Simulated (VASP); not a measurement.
# Ti (P6_3/mmc) in VASP: single point with PBE

Aim: the single point of Ti with PBE.

All numbers are computed with VASP 6.6.1; they aren't measurements. Logs are shortened: lines on timing, memory, paths and dates and some standing lists are left out, and cuts for length are marked.

**1. The cell of the first run**

Symmetry: P6_3/mmc, No. 194, hexagonal system. The conventional cell has a = 2.939 Å, b = 2.939 Å, c = 4.649 Å, α = 90.00°, β = 90.00°, γ = 120.00°. Ti (site symmetry -6m2) has 12 Ti at 2.88 to 2.94 Å within 3.8 Å.

**2. Single point, PBE**

INCAR

```
SYSTEM = Ti
ALGO     = Normal         ! electronic algorithm
EDIFF    = 1E-6           ! SCF threshold, eV
ENCUT    = 500            ! plane-wave cutoff, eV
GGA      = PE             ! functional
GGA_COMPAT= .FALSE.      
ISIF     = 2              ! what is computed and relaxed
ISMEAR   = 1              ! smearing method
LASPH    = .TRUE.         ! aspherical terms in the spheres
LCHARG   = .FALSE.        ! write CHGCAR
LREAL    = .FALSE.        ! projectors in reciprocal space
LWAVE    = .FALSE.        ! write WAVECAR
NBANDS   = 19             ! bands
NELM     = 120            ! most SCF steps
PREC     = Accurate       ! precision mode
SIGMA    = 0.1            ! smearing width, eV
```

KPOINTS

```
k-points
0
G
  15 15 8
  0 0 0
```

POSCAR

```
Ti
1.0
    2.9393574894      0.0000000289      0.0000000000
   -1.4696787697      2.5455582421      0.0000000000
    0.0000000000      0.0000000000      4.6485209328
Ti
2
Direct
    0.3333333333      0.6666666667      0.2500000000
    0.6666666667      0.3333333333      0.7500000000
```

Potentials or basis: VASP PAW PBE potentials, release 64 (Ti_sv).

Command:

```sh
$ cat potpaw_PBE.64/Ti_sv/POTCAR > POTCAR
$ mpirun -np 1 vasp_std > vasp.out
```

OUTCAR:

```text
SYSTEM = Ti
   EDIFF = 1E-6
   ENCUT = 500
   GGA = PE
   ISIF = 2
   ISMEAR = 1
   LASPH = .TRUE.
   LREAL = .FALSE.
   NELM = 120
   PREC = Accurate

 ion  position               nearest neighbor table
   1  0.333  0.667  0.250-   2 2.88   2 2.88   2 2.88   2 2.88   2 2.88   2 2.88
   2  0.667  0.333  0.750-   1 2.88   1 2.88   1 2.88   1 2.88   1 2.88   1 2.88

  LATTYP: Found a hexagonal cell.
 ALAT       =     2.9393574894
 C/A-ratio  =     1.5814751862

  Lattice vectors:

 A1 = (   2.9393574894,   0.0000000289,   0.0000000000)
 A2 = (  -1.4696787697,   2.5455582421,   0.0000000000)
 A3 = (   0.0000000000,   0.0000000000,   4.6485209328)

Analysis of symmetry for initial positions (statically):
=====================================================================
 Subroutine PRICEL returns:
 Original cell was already a primitive cell.

 Routine SETGRP: Setting up the symmetry group for a
 hexagonal supercell.

 Subroutine GETGRP returns: Found 24 space group operations
 (whereof 12 operations were pure point group operations)
 out of a pool of 24 trial point group operations.

The static configuration has the point symmetry D_3d.
 The point group associated with its full space group is D_6h.

Analysis of symmetry for dynamics (positions and initial velocities):
=====================================================================
 Subroutine PRICEL returns:
 Original cell was already a primitive cell.

 Routine SETGRP: Setting up the symmetry group for a
 hexagonal supercell.

 Subroutine GETGRP returns: Found 24 space group operations
 (whereof 12 operations were pure point group operations)
 out of a pool of 24 trial point group operations.

The dynamic configuration has the point symmetry D_3d.
 The point group associated with its full space group is D_6h.

 Subroutine INISYM returns: Found 24 space group operations
 (whereof 12 operations are pure point group operations),
 and found     1 'primitive' translations

----------------------------------------------------------------------------------------

                                     Primitive cell

  volume of cell :      34.7817

  direct lattice vectors                    reciprocal lattice vectors
     2.939357489  0.000000029  0.000000000     0.340210402  0.196420572  0.000000000
    -1.469678770  2.545558242  0.000000000    -0.000000004  0.392841137  0.000000000
     0.000000000  0.000000000  4.648520933     0.000000000  0.000000000  0.215122189

  length of vectors
     2.939357489  2.939357489  4.648520933     0.392841137  0.392841137  0.215122189

  position of ions in fractional coordinates (direct lattice)
     0.333333333  0.666666667  0.250000000
     0.666666667  0.333333333  0.750000000

  ion indices of the primitive-cell ions
   primitive index   ion index
                 1           1
                 2           2

----------------------------------------------------------------------------------------

 KPOINTS: k-points

Automatic generation of k-mesh.
 Grid dimensions read from file:
 generate k-points for:   15   15    8

 Generating k-lattice:

  Cartesian coordinates                     Fractional coordinates (reciprocal lattice)
     0.022680693  0.013094705  0.000000000     0.066666667  0.000000000  0.000000000
    -0.000000000  0.026189409  0.000000000     0.000000000  0.066666667  0.000000000
     0.000000000  0.000000000  0.026890274     0.000000000  0.000000000  0.125000000

  Length of vectors
     0.026189409  0.026189409  0.026890274

  Shift w.r.t. Gamma in fractional coordinates (k-lattice)
     0.000000000  0.000000000  0.000000000

 Subroutine IBZKPT returns following result:
 ===========================================

 Found    135 irreducible k-points:

 Following reciprocal coordinates:
            Coordinates               Weight
  0.000000  0.000000  0.000000      1.000000
  0.066667  0.000000  0.000000      6.000000
  0.133333  0.000000  0.000000      6.000000
  0.200000  0.000000  0.000000      6.000000
  0.266667  0.000000  0.000000      6.000000
  0.333333 -0.000000  0.000000      6.000000
[... 16 lines left out ...]
  0.333333  0.200000  0.000000     12.000000
  0.400000  0.200000  0.000000      6.000000
 [... further k-points ...]
   k-points           NKPTS =    135   k-points in BZ     NKDIM =    135   number of bands    NBANDS=     19
   number of dos      NEDOS =    301   number of ions     NIONS =      2
   total plane-waves  NPLWV =  20736
   dimension x,y,z NGX =    24 NGY =   24 NGZ =   36
   dimension x,y,z NGXF=    48 NGYF=   48 NGZF=   72
   ions per type =               2
   NGX,Y,Z   is equivalent  to a cutoff of  13.57, 13.57, 12.87 a.u.
   NGXF,Y,Z  is equivalent  to a cutoff of  27.15, 27.15, 25.75 a.u.
 SYSTEM =  Ti
   PREC   = accura    normal or accurate (medium, high low for compatibility)
   ISTART =      0    job   : 0-new  1-cont  2-samecut
   ICHARG =      2    charge: 1-file 2-atom 10-const
   ISPIN  =      1    spin polarized calculation?
   LNONCOLLINEAR =      F non collinear calculations
   LSORBIT =      F    spin-orbit coupling
   LASPH  =      T    aspherical Exc in radial PAW
   ENCUT  =  500.0 eV  36.75 Ry    6.06 a.u.   5.36  5.36  8.48*2*pi/ulx,y,z
   NELM   =    120;   NELMIN=  2; NELMDL= -5     # of ELM steps
   EDIFF  = 0.1E-05   stopping-criterion for ELM
   LREAL  =      F    real-space projection
   EDIFFG = 0.1E-04   stopping-criterion for IOM
   NSW    =      0    number of steps for IOM
   IBRION =     -1    ionic relax: 0-MD 1-quasi-New 2-CG
   NFREE  =      0    steps in history (QN), initial steepest desc. (CG)
   ISIF   =      2    stress and relaxation
   ISYM   =      2    0-nonsym 1-usesym 2-fastsym
   POTIM  = 0.5000    time-step for ionic-motion
   TEBEG  =    0.0;   TEEND  =   0.0 temperature during run
   PSTRESS=    0.0 pullay stress
   NELECT =      24.0000    total number of electrons
   NUPDOWN=      -1.0000    fix difference up-down
   EMIN   =  10.00;   EMAX   =-10.00  energy-range for DOS
   EFERMI =   0.00;   METHOD = LEGACY
   ISMEAR =     1;   SIGMA  =   0.10  broadening in eV -4-tet -1-fermi 0-gaus
   EFERMI_NEDOS =   21; number of points for ismear=-14 and -15
   IALGO  =     38    algorithm
   IMIX   =      4    mixing-type and parameters
     AMIX     =   0.40;   BMIX     =  1.00
     AMIX_MAG =   1.60;   BMIX_MAG =  1.00
  volume/ion in A,a.u.               =      17.39       117.36
  Fermi-wavevector in a.u.,A,eV,Ry     =   1.446645  2.733762 28.474006  2.092780
  Thomas-Fermi vector in A             =   2.564690
   LORBIT       =      0    0 simple, 1 ext, 2 COOP (PROOUT), +10 PAW based schemes
   GGA     = PE    functional components
   LHFCALC =     F    Hartree Fock is set to
   AEXX    =    0.0000 exact exchange contribution
   IVDW    =     0    specifies the selected vdW correction
   LEPSILON=     F    determine dielectric tensor
   LRPA    =     F    only Hartree local field effects (RPA)
 non-spin polarized calculation
 Methfessel and Paxton  Order N= 1 SIGMA  =   0.10
  energy-cutoff  :      500.00
  volume of cell :       34.78
 maximum number of plane-waves:       911
 NGX is ok and might be reduce to    24

 number of electron      24.0000002 magnetization

 Free energy of the ion-electron system (eV)
  ---------------------------------------------------
  ext. energy  EPLUGINS =         0.00000000
  ---------------------------------------------------
  free energy    TOTEN  =       -15.67179185 eV

  energy without entropy =      -15.67227223  energy(sigma->0) =      -15.67195198

 E-fermi :   8.3309     XC(G=0): -11.4919

 val. band max:        8.3217763162   @ k =   0.0667   0.0000   0.5000
 cond. band min:       8.3321099328   @ k =   0.1333   0.0000   0.0000
 fundamental gap:      0.0103336166
 Fermi energy:         8.3308754510

 k-point     1 :       0.0000    0.0000    0.0000
  band No.  band energies     occupation
      1     -48.5463      2.00000
      2     -48.4097      2.00000
      3     -25.1376      2.00000
      4     -24.4910      2.00000
      5     -24.4910      2.00000
      6     -24.4308      2.00000
[... 11 lines left out ...]
     18       9.9308     -0.00000
     19      11.4622      0.00000

 k-point     2 :       0.0667    0.0000    0.0000
  band No.  band energies     occupation
      1     -48.5419      2.00000
      2     -48.4080      2.00000
      3     -25.1279      2.00000
      4     -24.5108      2.00000
      5     -24.4976      2.00000
      6     -24.4350      2.00000
[... 11 lines left out ...]
     18       9.8609     -0.00000
     19      11.5000      0.00000

 k-point     3 :       0.1333    0.0000    0.0000
  band No.  band energies     occupation
      1     -48.5295      2.00000
      2     -48.4033      2.00000
      3     -25.0996      2.00000
      4     -24.5671      2.00000
      5     -24.5161      2.00000
      6     -24.4684      2.00000
[... 11 lines left out ...]
     18       9.8969     -0.00000
     19      11.5889      0.00000

 k-point     4 :       0.2000    0.0000    0.0000
  band No.  band energies     occupation
      1     -48.5107      2.00000
      2     -48.3969      2.00000
      3     -25.0553      2.00000
      4     -24.6507      2.00000
      5     -24.5515      2.00000
      6     -24.5424      2.00000
[... 11 lines left out ...]
     18      10.2477     -0.00000
     19      11.6871      0.00000

 k-point     5 :       0.2667    0.0000    0.0000
  band No.  band energies     occupation
      1     -48.4880      2.00000
      2     -48.3906      2.00000
      3     -24.9993      2.00000
      4     -24.7476      2.00000
      5     -24.6440      2.00000
      6     -24.5716      2.00000
[... 11 lines left out ...]
     18      10.6819      0.00000
     19      11.7697      0.00000

 k-point     6 :       0.3333   -0.0000    0.0000
  band No.  band energies     occupation
      1     -48.4646      2.00000
      2     -48.3860      2.00000
      3     -24.9376      2.00000
      4     -24.8407      2.00000
      5     -24.7299      2.00000
      6     -24.5988      2.00000
[... 11 lines left out ...]
     18      11.1424      0.00000
     19      11.8286      0.00000

 k-point     7 :       0.4000    0.0000    0.0000
  band No.  band energies     occupation
      1     -48.4444      2.00000
      2     -48.3845      2.00000
      3     -24.9137      2.00000
      4     -24.8790      2.00000
      5     -24.7956      2.00000
      6     -24.6197      2.00000
[... 11 lines left out ...]
     18      11.6522      0.00000
     19      11.8647      0.00000

 k-point     8 :       0.4667    0.0000    0.0000
  band No.  band energies     occupation
      1     -48.4317      2.00000
      2     -48.3852      2.00000
      3     -24.9536      2.00000
      4     -24.8388      2.00000
      5     -24.8311      2.00000
      6     -24.6309      2.00000
[... 256 lines left out ...]
 k-point    20 :       0.4000    0.1333    0.0000
  band No.  band energies     occupation
      1     -48.4251      2.00000
      2     -48.3861      2.00000
      3     -24.9310      2.00000
      4     -24.8172      2.00000
      5     -24.8118      2.00000
      6     -24.6707      2.00000
[... 11 lines left out ...]
     18      11.7693      0.00000
     19      12.8017      0.00000

 k-point    21 :       0.2000    0.2000    0.0000
  band No.  band energies     occupation
      1     -48.4587      2.00000
      2     -48.3852      2.00000
      3     -24.9216      2.00000
      4     -24.7898      2.00000
      5     -24.7750      2.00000
      6     -24.6004      2.00000
[... 11 lines left out ...]
     18      11.6640      0.00000
     19      11.7052      0.00000

 k-point    22 :       0.2667    0.2000    0.0000
  band No.  band energies     occupation
      1     -48.4390      2.00000
      2     -48.3844      2.00000
      3     -24.8633      2.00000
      4     -24.8526      2.00000
      5     -24.7953      2.00000
      6     -24.6468      2.00000
[... 11 lines left out ...]
     18      11.6958      0.00000
     19      12.2641      0.00000

 k-point    23 :       0.3333    0.2000    0.0000
  band No.  band energies     occupation
      1     -48.4230      2.00000
      2     -48.3864      2.00000
      3     -24.8952      2.00000
      4     -24.8104      2.00000
      5     -24.7960      2.00000
      6     -24.6924      2.00000
[... 11 lines left out ...]
     18      11.6887      0.00000
     19      12.8712      0.00000

 k-point    24 :       0.4000    0.2000    0.0000
  band No.  band energies     occupation
      1     -48.4160      2.00000
      2     -48.3884      2.00000
      3     -24.9100      2.00000
      4     -24.7906      2.00000
      5     -24.7848      2.00000
      6     -24.7146      2.00000
[... 11 lines left out ...]
     18      11.6860      0.00000
     19      13.3017      0.00000

 [... further k-points ...]

------------------------ aborting loop because EDIFF is reached ----------------------------------------

  FORCE on cell =-STRESS in cart. coord.  units (eV):
  Direction    XX          YY          ZZ          XY          YZ          ZX
  --------------------------------------------------------------------------------------
  -------------------------------------------------------------------------------------
  Total       -0.0584913     -0.0584913     -0.0608313     -0.0000000     -0.0000000      0.0000000
  in kB       -2.6943370     -2.6943370     -2.8021229     -0.0000000     -0.0000000      0.0000000
  external PRESSURE =      -2.7302656 kB  Pullay stress =       0.0000000 kB

 VOLUME and BASIS-vectors are now :
 -----------------------------------------------------------------------------
  energy-cutoff  :      500.00
  volume of cell :       34.78
      direct lattice vectors                 reciprocal lattice vectors
     2.939357489  0.000000029  0.000000000     0.340210402  0.196420572  0.000000000
    -1.469678770  2.545558242  0.000000000    -0.000000004  0.392841137  0.000000000
     0.000000000  0.000000000  4.648520933     0.000000000  0.000000000  0.215122189

 POSITION                                       TOTAL-FORCE (eV/Angst)
 -----------------------------------------------------------------------------------
     -0.00000      1.69704      1.16213        -0.000000      0.000000      0.000000
      1.46968      0.84852      3.48639         0.000000     -0.000000      0.000000
 -----------------------------------------------------------------------------------
    total drift:                               -0.000000      0.000000     -0.000000

  FREE ENERGIE OF THE ION-ELECTRON SYSTEM (eV)
  ---------------------------------------------------
  free  energy   TOTEN  =       -15.6717918475 eV

  energy  without entropy=      -15.6722722314  energy(sigma->0) =      -15.67195198
```

Wall time 55 s (1 thread of Intel Xeon 8481C, shared host); peak memory 0.2 GiB.

Results:

- Free energy: -15.6718 eV
- Pressure: -0.3 GPa
- Band gap on the k mesh: zero (bands 12 and 13 overlap by 1.00 eV)
